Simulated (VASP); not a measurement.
A run of VASP 6.6.1 is set up as follows.

Contents of INCAR:

```
PREC = Accurate
ENCUT = 500
EDIFF = 1E-6
ISMEAR = 0
SIGMA = 0.05
LREAL = F
LASPH = T
NELM = 120
ALGO = Normal
ISIF = 2
LWAVE = F
LCHARG = F
GGA = CA
NBANDS = 44
GGA_COMPAT = F
```

Contents of KPOINTS:

```
Automatic mesh
0
Gamma
  10 10 2
```

POSCAR

```
Ge2Sb2Te5
1.0
    4.1349400957      0.0000000000      0.0000000000
   -2.0674700478      3.5809631660      0.0000000000
    0.0000000000      0.0000000000     17.3354223344
Ge Sb Te
2 2 5
Direct
    0.3333333333      0.6666666667      0.4514350620
    0.6666666667      0.3333333333      0.5485649380
    0.3333333333      0.6666666667      0.1161009173
    0.6666666667      0.3333333333      0.8838990827
    0.0000000000      0.0000000000      0.0000000000
    0.3333333333      0.6666666667      0.7847686749
    0.6666666667      0.3333333333      0.2152313251
    0.0000000000      0.0000000000      0.3691829141
    0.0000000000      0.0000000000      0.6308170859
```

Potentials or basis: VASP PAW LDA potentials, release 64 (Ge_d, Sb, Te).

Launch:

```sh
$ cat potpaw_LDA.64/Ge_d/POTCAR potpaw_LDA.64/Sb/POTCAR potpaw_LDA.64/Te/POTCAR > POTCAR
$ mpirun -np 1 vasp_std > vasp.out
```

Question: Predict the pressure.

Answer: 0.2 GPa.

Question: Estimate the band gap on the k mesh.

Answer: 0.02 eV (least direct gap 0.26 eV).

Question: Estimate the largest force.

Answer: 0.250 eV/Å.

Forces on the atoms (eV/Å):
```
Ge   0.000  0.000  0.024
Ge   0.000  0.000 -0.024
Sb   0.000  0.000 -0.250
Sb   0.000  0.000  0.250
Te   0.000  0.000  0.000
Te   0.000  0.000 -0.182
Te   0.000  0.000  0.182
Te   0.000  0.000 -0.022
Te   0.000  0.000  0.022
```

Caveat: spin-orbit coupling is left out, which moves the levels of the heavy elements. A k mesh can miss the band edges.

Timing: the LDA single point behind this (9 atoms in its input) took 5.4 min (wall time) on one MPI rank of virtual AMD Turin. The host was shared with other jobs, which can slow a run.
